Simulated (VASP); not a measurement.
Write the native input for VASP 6.6.1 that does the following.

| Quantity | Value |
| --- | --- |
| Task | single point |
| Functional | PBE |
| Potentials or basis | VASP PAW PBE potentials, release 64 (Mg, Ge_d, N) |
| Cutoff | 600 eV |
| k mesh | 6 × 6 × 2 |
| Occupations | gaussian, width 0.1 eV |
| Spin | no spin polarisation |
| Dipole correction | no |
| Further INCAR settings | ALGO = Normal; EDIFF = 1e-06; NBANDS = 32 |

The structure of MgGe2N3 lies in POSCAR:

```
MgGe2N3
1.0
    3.0609432606      0.0000000000      0.0000000000
   -1.5304716303      2.6508546233      0.0000000000
    0.0000000000      0.0000000000      7.6005647145
Mg Ge N
1 2 3
Direct
    0.0000000000      0.0000000000      0.0000000000
    0.3333333333      0.6666666667      0.3277047332
    0.6666666667      0.3333333333      0.6722952668
    0.6666666667      0.3333333333      0.1817210951
    0.3333333333      0.6666666667      0.8182789049
    0.0000000000      0.0000000000      0.5000000000
```

One way to write it, as run:

INCAR

```
PREC = Accurate
ENCUT = 600
EDIFF = 1E-6
ISMEAR = 0
SIGMA = 0.1
LREAL = False
LASPH = True
NELM = 120
ALGO = Normal
ISIF = 2
LWAVE = False
LCHARG = False
GGA = PE
NBANDS = 32
GGA_COMPAT = False
```

KPOINTS

```
regular mesh
0
Gamma
  6 6 2
```

Potentials or basis: VASP PAW PBE potentials, release 64 (Mg, Ge_d, N).

Run with:

```bash
$ cat potpaw_PBE.64/Mg/POTCAR potpaw_PBE.64/Ge_d/POTCAR potpaw_PBE.64/N/POTCAR > POTCAR
$ mpirun -np 1 vasp_std > vasp.out
```

It gave:

| Item | Value |
| --- | --- |
| Pressure | -0.6 GPa |
| Largest force | 0.062 eV/Å |
| Band gap on the k mesh | zero (an odd number of electrons rules out a gap without spin polarisation) |

Caveat: the k points lie up to 0.41 Å⁻¹ apart, too coarse for converged energies and pressures of a metal; an odd number of electrons without spin polarisation forces a metal; a magnetic or distorted state may lie lower.

Wall time 36 s on 1 thread of Intel Xeon 8481C (shared host), peak memory 0.2 GiB.
